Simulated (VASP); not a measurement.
# Si16O (a cell with a defect) in VASP: a series of runs

The runs below take Si16O (a cell with a defect) through single point, with PBE.

Program: VASP 6.6.1. These are calculated values, not measurements. Logs are shortened: lines on timing, memory, paths and dates and some standing lists are left out, and cuts for length are marked.

## Step 1: The cell of the first run

The cell holds a defect, 17 atoms: a = 7.679 Å, b = 7.679 Å, c = 7.679 Å, α = 60.00°, β = 60.00°, γ = 60.00°.

## Step 2: Single point, PBE, collinear spin, ferromagnetic start

Input file INCAR:

```
  PREC = Accurate
  ENCUT = 520
  EDIFF = 1E-6
  ISMEAR = 0
  SIGMA = 0.02
  LREAL = False
  LASPH = True
  NELM = 200
  ALGO = Normal
  ISIF = 2
  LWAVE = False
  LCHARG = False
  ISPIN = 2
  MAGMOM = 0 0 0 0 0 0 0 0 0 0 0 0 0 0 0 0 1
  LORBIT = 11
  GGA = PE
  NBANDS = 53
  GGA_COMPAT = False
```

Input file KPOINTS:

```
regular mesh
0
Gamma
  2 2 2
```

Input file POSCAR:

```
Si16O
1.0
    0.0000000000      5.4300000000      5.4300000000
    5.4300000000      0.0000000000      5.4300000000
    5.4300000000      5.4300000000      0.0000000000
Si O
16 1
Direct
   -0.0127318413      0.0049698367      0.0074268268
    0.1279409231      0.1278655549      0.1180564927
    0.0028061139     -0.0004495529      0.4929957177
    0.0764702458      0.1563533848      0.6339346317
    0.0188932323      0.5019234040     -0.0214345138
    0.1316694863      0.6289277233      0.1122408811
    0.0504104345      0.5123715697      0.4777307051
    0.1814822289      0.6244398653      0.6055475724
    0.5024674132      0.0062294397     -0.0128165049
    0.6117436165      0.1314490913      0.1267676005
    0.4480845927      0.0443977631      0.4998742285
    0.6270680227      0.1280833222      0.6122575950
    0.5010358561      0.5048930681     -0.0085972645
    0.6434255929      0.6320873477      0.0978047901
    0.5528248251      0.4994764667      0.4713819104
    0.5806771150      0.6733572752      0.6261401108
    0.8155414423      0.6948280402      0.5495268203
```

Potentials or basis: VASP PAW PBE potentials, release 64 (Si, O).

Command:

```sh
$ cat potpaw_PBE.64/Si/POTCAR potpaw_PBE.64/O/POTCAR > POTCAR
$ mpirun -np 1 vasp_std > vasp.out
```

OUTCAR:

```text
PREC = Accurate
   ENCUT = 520
   EDIFF = 1E-6
   ISMEAR = 0
   LREAL = False
   LASPH = True
   NELM = 200
   ISIF = 2
   ISPIN = 2
   LORBIT = 11
   GGA = PE

 ion  position               nearest neighbor table
   1  0.987  0.005  0.007-   2 2.35   4 2.35  10 2.35   6 2.36
   2  0.128  0.128  0.118-   5 2.35   9 2.35   1 2.35   3 2.35
   3  0.003  1.000  0.493-   2 2.35   4 2.35  12 2.36   8 2.38
   4  0.076  0.156  0.634-   7 2.32  11 2.33   3 2.35   1 2.35
   5  0.019  0.502  0.979-   6 2.34   2 2.35  14 2.35   8 2.36
   6  0.132  0.629  0.112-   7 2.32  13 2.32   5 2.34   1 2.36
   7  0.050  0.512  0.478-  17 1.66   6 2.32   4 2.32   8 2.33  16 2.95
   8  0.181  0.624  0.606-   7 2.33  15 2.33   5 2.36   3 2.38
   9  0.502  0.006  0.987-  10 2.35   2 2.35  14 2.35  12 2.35
  10  0.612  0.131  0.127-  13 2.34   9 2.35   1 2.35  11 2.36
  11  0.448  0.044  0.500-  16 2.33   4 2.33  10 2.36  12 2.38
  12  0.627  0.128  0.612-   9 2.35  15 2.35   3 2.36  11 2.38
  13  0.501  0.505  0.991-  16 2.32   6 2.32  10 2.34  14 2.36
  14  0.643  0.632  0.098-   9 2.35  15 2.35   5 2.35  13 2.36
  15  0.553  0.499  0.471-  16 2.32   8 2.33  12 2.35  14 2.35
  16  0.581  0.673  0.626-  17 1.66  13 2.32  15 2.32  11 2.33   7 2.95
  17  0.816  0.695  0.550-  16 1.66   7 1.66

  LATTYP: Found a face centered cubic cell.
 ALAT       =    10.8600000000

  Lattice vectors:

 A1 = (   0.0000000000,   5.4300000000,   5.4300000000)
 A2 = (   5.4300000000,   0.0000000000,   5.4300000000)
 A3 = (   5.4300000000,   5.4300000000,   0.0000000000)

Analysis of symmetry for initial positions (statically):
=====================================================================
 Subroutine PRICEL returns:
 Original cell was already a primitive cell.

 Routine SETGRP: Setting up the symmetry group for a
 face centered cubic supercell.

 Subroutine GETGRP returns: Found  1 space group operations
 (whereof  1 operations were pure point group operations)
 out of a pool of 48 trial point group operations.

The static configuration has the point symmetry C_1 .

Analysis of symmetry for dynamics (positions and initial velocities):
=====================================================================
 Subroutine PRICEL returns:
 Original cell was already a primitive cell.

 Routine SETGRP: Setting up the symmetry group for a
 face centered cubic supercell.

 Subroutine GETGRP returns: Found  1 space group operations
 (whereof  1 operations were pure point group operations)
 out of a pool of 48 trial point group operations.

The dynamic configuration has the point symmetry C_1 .

Analysis of structural, dynamic, and magnetic symmetry:
=====================================================================
 Subroutine PRICEL returns:
 Original cell was already a primitive cell.

 Routine SETGRP: Setting up the symmetry group for a
 face centered cubic supercell.

 Subroutine GETGRP returns: Found  1 space group operations
 (whereof  1 operations were pure point group operations)
 out of a pool of 48 trial point group operations.

The overall configuration has the point symmetry C_1 .

 Subroutine INISYM returns: Found  1 space group operations
 (whereof  1 operations are pure point group operations),
 and found     1 'primitive' translations

----------------------------------------------------------------------------------------

                                     Primitive cell

  volume of cell :     320.2060

  direct lattice vectors                    reciprocal lattice vectors
     0.000000000  5.430000000  5.430000000    -0.092081031  0.092081031  0.092081031
     5.430000000  0.000000000  5.430000000     0.092081031 -0.092081031  0.092081031
     5.430000000  5.430000000  0.000000000     0.092081031  0.092081031 -0.092081031

  length of vectors
     7.679179644  7.679179644  7.679179644     0.159489025  0.159489025  0.159489025

  position of ions in fractional coordinates (direct lattice)
     0.987268159  0.004969837  0.007426827
     0.127940923  0.127865555  0.118056493
     0.002806114  0.999550447  0.492995718
     0.076470246  0.156353385  0.633934632
     0.018893232  0.501923404  0.978565486
     0.131669486  0.628927723  0.112240881
[... 9 lines left out ...]
     0.580677115  0.673357275  0.626140111
     0.815541442  0.694828040  0.549526820

  ion indices of the primitive-cell ions
   primitive index   ion index
                 1           1
                 2           2
                 3           3
                 4           4
                 5           5
                 6           6
[... 9 lines left out ...]
                16          16
                17          17

----------------------------------------------------------------------------------------

 KPOINTS: regular mesh

Automatic generation of k-mesh.
 Grid dimensions read from file:
 generate k-points for:    2    2    2

 Generating k-lattice:

  Cartesian coordinates                     Fractional coordinates (reciprocal lattice)
    -0.046040516  0.046040516  0.046040516     0.500000000  0.000000000  0.000000000
     0.046040516 -0.046040516  0.046040516     0.000000000  0.500000000  0.000000000
     0.046040516  0.046040516 -0.046040516     0.000000000  0.000000000  0.500000000

  Length of vectors
     0.079744512  0.079744512  0.079744512

  Shift w.r.t. Gamma in fractional coordinates (k-lattice)
     0.000000000  0.000000000  0.000000000

 Subroutine IBZKPT returns following result:
 ===========================================

 Found      8 irreducible k-points:

 Following reciprocal coordinates:
            Coordinates               Weight
  0.000000  0.000000  0.000000      1.000000
  0.500000  0.000000  0.000000      1.000000
  0.000000  0.500000  0.000000      1.000000
  0.000000  0.000000  0.500000      1.000000
  0.500000  0.500000  0.500000      1.000000
  0.500000  0.500000  0.000000      1.000000
  0.000000  0.500000  0.500000      1.000000
  0.500000  0.000000  0.500000      1.000000
   k-points           NKPTS =      8   k-points in BZ     NKDIM =      8   number of bands    NBANDS=     53
   number of dos      NEDOS =    301   number of ions     NIONS =     17
   total plane-waves  NPLWV = 216000
   dimension x,y,z NGX =    60 NGY =   60 NGZ =   60
   dimension x,y,z NGXF=   120 NGYF=  120 NGZF=  120
   ions per type =              16   1
   NGX,Y,Z   is equivalent  to a cutoff of  12.99, 12.99, 12.99 a.u.
   NGXF,Y,Z  is equivalent  to a cutoff of  25.98, 25.98, 25.98 a.u.
 SYSTEM =  unknown system
   PREC   = accura    normal or accurate (medium, high low for compatibility)
   ISTART =      0    job   : 0-new  1-cont  2-samecut
   ICHARG =      2    charge: 1-file 2-atom 10-const
   ISPIN  =      2    spin polarized calculation?
   LNONCOLLINEAR =      F non collinear calculations
   LSORBIT =      F    spin-orbit coupling
   LASPH  =      T    aspherical Exc in radial PAW
   ENCUT  =  520.0 eV  38.22 Ry    6.18 a.u.  14.28 14.28 14.28*2*pi/ulx,y,z
   NELM   =    200;   NELMIN=  2; NELMDL= -5     # of ELM steps
   EDIFF  = 0.1E-05   stopping-criterion for ELM
   LREAL  =      F    real-space projection
   EDIFFG = 0.1E-04   stopping-criterion for IOM
   NSW    =      0    number of steps for IOM
   IBRION =     -1    ionic relax: 0-MD 1-quasi-New 2-CG
   NFREE  =      0    steps in history (QN), initial steepest desc. (CG)
   ISIF   =      2    stress and relaxation
   ISYM   =      2    0-nonsym 1-usesym 2-fastsym
   POTIM  = 0.5000    time-step for ionic-motion
   TEBEG  =    0.0;   TEEND  =   0.0 temperature during run
   PSTRESS=    0.0 pullay stress
   NELECT =      70.0000    total number of electrons
   NUPDOWN=      -1.0000    fix difference up-down
   EMIN   =  10.00;   EMAX   =-10.00  energy-range for DOS
   EFERMI =   0.00;   METHOD = LEGACY
   ISMEAR =     0;   SIGMA  =   0.02  broadening in eV -4-tet -1-fermi 0-gaus
   EFERMI_NEDOS =   21; number of points for ismear=-14 and -15
   IALGO  =     38    algorithm
   IMIX   =      4    mixing-type and parameters
     AMIX     =   0.40;   BMIX     =  1.00
     AMIX_MAG =   1.60;   BMIX_MAG =  1.00
  volume/ion in A,a.u.               =      18.84       127.11
  Fermi-wavevector in a.u.,A,eV,Ry     =   0.986199  1.863645 13.232857  0.972588
  Thomas-Fermi vector in A             =   2.117562
   LORBIT       =     11    0 simple, 1 ext, 2 COOP (PROOUT), +10 PAW based schemes
   GGA     = PE    functional components
   LHFCALC =     F    Hartree Fock is set to
   AEXX    =    0.0000 exact exchange contribution
   IVDW    =     0    specifies the selected vdW correction
   LEPSILON=     F    determine dielectric tensor
   LRPA    =     F    only Hartree local field effects (RPA)
 spin polarized calculation
 Gauss-broadening in eV      SIGMA  =   0.02
  energy-cutoff  :      520.00
  volume of cell :      320.21
 maximum number of plane-waves:      8646
 NGX is ok and might be reduce to    60

 number of electron      69.9999998 magnetization      -0.0000940

 number of electron      69.9999998 magnetization       0.0000406

 Free energy of the ion-electron system (eV)
  ---------------------------------------------------
  ext. energy  EPLUGINS =         0.00000000
  ---------------------------------------------------
  free energy    TOTEN  =       -92.68896309 eV

  energy without entropy =      -92.68896309  energy(sigma->0) =      -92.68896309

 E-fermi :   6.0016     XC(G=0):  -9.5327

 val. band max:        5.8802214370   @ k =   0.0000   0.0000   0.0000
 cond. band min:       6.3720459959   @ k =   0.0000   0.0000   0.0000
 fundamental gap:      0.4918245589
 Fermi energy:         6.0015806169

 spin component 1

 k-point     1 :       0.0000    0.0000    0.0000
  band No.  band energies     occupation
      1     -14.4361      1.00000
      2      -5.8119      1.00000
      3      -4.3846      1.00000
      4      -3.6902      1.00000
      5      -3.6666      1.00000
      6      -3.3247      1.00000
[... 39 lines left out ...]
     46       8.6625      0.00000
     47       8.6975      0.00000
[... 308 lines left out ...]
      6      -3.9561      1.00000
[... 39 lines left out ...]
     46      10.3387      0.00000
     47      10.4262      0.00000
 Fermi energy:         6.0015806169

 spin component 2

 k-point     1 :       0.0000    0.0000    0.0000
  band No.  band energies     occupation
      1     -14.4362      1.00000
      2      -5.8119      1.00000
      3      -4.3847      1.00000
      4      -3.6902      1.00000
      5      -3.6666      1.00000
      6      -3.3247      1.00000
[... 39 lines left out ...]
     46       8.6625      0.00000
     47       8.6975      0.00000
[... 308 lines left out ...]
      6      -3.9561      1.00000
[... 39 lines left out ...]
     46      10.3387      0.00000
     47      10.4262      0.00000
 [bands above 47 left out]

------------------------ aborting loop because EDIFF is reached ----------------------------------------

  FORCE on cell =-STRESS in cart. coord.  units (eV):
  Direction    XX          YY          ZZ          XY          YZ          ZX
  --------------------------------------------------------------------------------------
  -------------------------------------------------------------------------------------
  Total        8.4369431      9.0396303      8.4345095     -2.2519061      2.3324496     -3.0112297
  in kB       42.2149442     45.2305394     42.2027673    -11.2675987     11.6706050    -15.0669373
  external PRESSURE =      43.2160836 kB  Pullay stress =       0.0000000 kB

 VOLUME and BASIS-vectors are now :
 -----------------------------------------------------------------------------
  energy-cutoff  :      520.00
  volume of cell :      320.21
      direct lattice vectors                 reciprocal lattice vectors
     0.000000000  5.430000000  5.430000000    -0.092081031  0.092081031  0.092081031
     5.430000000  0.000000000  5.430000000     0.092081031 -0.092081031  0.092081031
     5.430000000  5.430000000  0.000000000     0.092081031  0.092081031 -0.092081031

 POSITION                                       TOTAL-FORCE (eV/Angst)
 -----------------------------------------------------------------------------------
      0.06731      5.40119      5.38785         0.000520      0.000060      0.000232
      1.33536      1.33577      1.38903        -0.001155      0.002151     -0.003708
      8.10453      2.69220      5.44280        -0.002510     -0.001003      0.004085
      4.29126      3.85750      1.26423        -0.005835      0.004090      0.004451
      8.03905      5.41620      2.82803        -0.001011      0.003983      0.000007
      4.02455      1.32443      4.13004         0.004625      0.003298      0.005627
[... 9 lines left out ...]
      7.05627      6.55302      6.80941         0.009665     -0.032257     -0.053378
      6.75685      7.41232      8.20131         0.022864      0.015128      0.039764
 -----------------------------------------------------------------------------------
    total drift:                                0.000520     -0.000128      0.000367

  FREE ENERGIE OF THE ION-ELECTRON SYSTEM (eV)
  ---------------------------------------------------
  free  energy   TOTEN  =       -92.6889630940 eV

  energy  without entropy=      -92.6889630940  energy(sigma->0) =      -92.68896309

 total charge

# of ion       s       p       d       tot
------------------------------------------
    1        0.740   0.948   0.000   1.688
    2        0.738   0.960   0.000   1.698
    3        0.744   0.936   0.000   1.681
    4        0.745   0.969   0.000   1.714
    5        0.739   0.954   0.000   1.693
    6        0.744   0.977   0.000   1.721
[... 9 lines left out ...]
   16        0.742   0.945   0.000   1.687
   17        1.576   3.598   0.000   5.174
--------------------------------------------------
tot         13.462  18.889   0.000  32.351

 magnetization (x)

# of ion       s       p       d       tot
------------------------------------------
    1       -0.000  -0.000   0.000  -0.000
    2        0.000   0.000   0.000   0.000
    3        0.000  -0.000   0.000  -0.000
    4       -0.000  -0.000   0.000  -0.000
    5       -0.000  -0.000   0.000  -0.000
    6        0.000  -0.000   0.000  -0.000
[... 9 lines left out ...]
   16        0.000   0.000   0.000   0.000
   17       -0.000  -0.000   0.000  -0.000
--------------------------------------------------
tot         -0.000  -0.000   0.000  -0.000
```

Run time: 11 min. Hardware: 1 thread of Oxide Virtual Turin-like, shared host; peak memory 0.7 GiB.

What came out:

| Property | Result |
| --- | --- |
| Free energy | -92.6890 eV |
| Pressure | 4.3 GPa |
| Largest force | 0.063 eV/Å |
| Band gap on the k mesh | 0.49 eV |
| Net moment | 0.00 μB per cell |
| Valence electrons inside the program's atomic spheres | Si 1.69, 1.70, 1.68, 1.71, 1.72 (each value once); O 5.17 |

Forces in eV/Å, atoms in the order of the input:
```
Si   0.001  0.000  0.000
Si  -0.001  0.002 -0.004
Si  -0.003 -0.001  0.004
Si  -0.006  0.004  0.004
Si  -0.001  0.004  0.000
Si   0.005  0.003  0.006
Si  -0.035  0.016  0.006
Si   0.007 -0.010 -0.007
Si   0.000 -0.004  0.001
Si   0.002  0.000  0.001
Si  -0.005  0.001  0.006
Si   0.000  0.000 -0.007
Si  -0.001 -0.003  0.002
Si   0.001  0.000  0.001
Si   0.005  0.004  0.000
Si   0.010 -0.032 -0.053
O    0.023  0.015  0.040
```

Levels at points of the mesh, in eV from the valence-band top:
Spin up:
| k point | band 32 | band 33 | band 34 | band 35 | band 36 | band 37 | band 38 | band 39 |
| --- | --- | --- | --- | --- | --- | --- | --- | --- |
| (0.00, 0.00, 0.00) | -0.92 | -0.32 | -0.06 | 0.00 | 0.49 | 0.79 | 0.82 | 0.99 |
| (0.50, 0.00, 0.00) | -0.74 | -0.67 | -0.66 | -0.06 | 1.15 | 1.46 | 1.54 | 1.56 |
| (0.00, 0.50, 0.00) | -1.22 | -0.80 | -0.62 | -0.54 | 1.32 | 1.43 | 1.60 | 1.71 |
| (0.00, 0.00, 0.50) | -1.22 | -0.75 | -0.63 | -0.56 | 1.21 | 1.47 | 1.62 | 1.67 |
| (0.50, 0.50, 0.50) | -1.22 | -0.79 | -0.61 | -0.54 | 1.32 | 1.43 | 1.59 | 1.71 |
| (0.50, 0.50, 0.00) | -1.43 | -1.26 | -1.18 | -0.48 | 1.27 | 1.47 | 2.33 | 2.40 |
| (0.00, 0.50, 0.50) | -1.43 | -1.26 | -1.18 | -0.51 | 1.28 | 1.47 | 2.33 | 2.41 |
| (0.50, 0.00, 0.50) | -1.36 | -1.33 | -1.02 | -0.94 | 1.43 | 1.48 | 2.31 | 2.40 |
Spin down:
```csv
k point,band 32,band 33,band 34,band 35,band 36,band 37,band 38,band 39
"(0.00, 0.00, 0.00)",-0.92,-0.32,-0.06,0.00,0.49,0.79,0.82,0.99
"(0.50, 0.00, 0.00)",-0.74,-0.67,-0.66,-0.06,1.15,1.46,1.54,1.56
"(0.00, 0.50, 0.00)",-1.22,-0.80,-0.62,-0.54,1.32,1.43,1.60,1.71
"(0.00, 0.00, 0.50)",-1.22,-0.75,-0.63,-0.56,1.21,1.47,1.62,1.67
"(0.50, 0.50, 0.50)",-1.22,-0.79,-0.61,-0.54,1.32,1.43,1.59,1.71
"(0.50, 0.50, 0.00)",-1.43,-1.26,-1.18,-0.48,1.27,1.47,2.33,2.40
"(0.00, 0.50, 0.50)",-1.43,-1.26,-1.18,-0.51,1.28,1.47,2.33,2.41
"(0.50, 0.00, 0.50)",-1.36,-1.33,-1.02,-0.94,1.43,1.48,2.31,2.40
```

Caveat: the k points lie up to 0.50 Å⁻¹ apart.

(Part 1 of 2 ends here.)
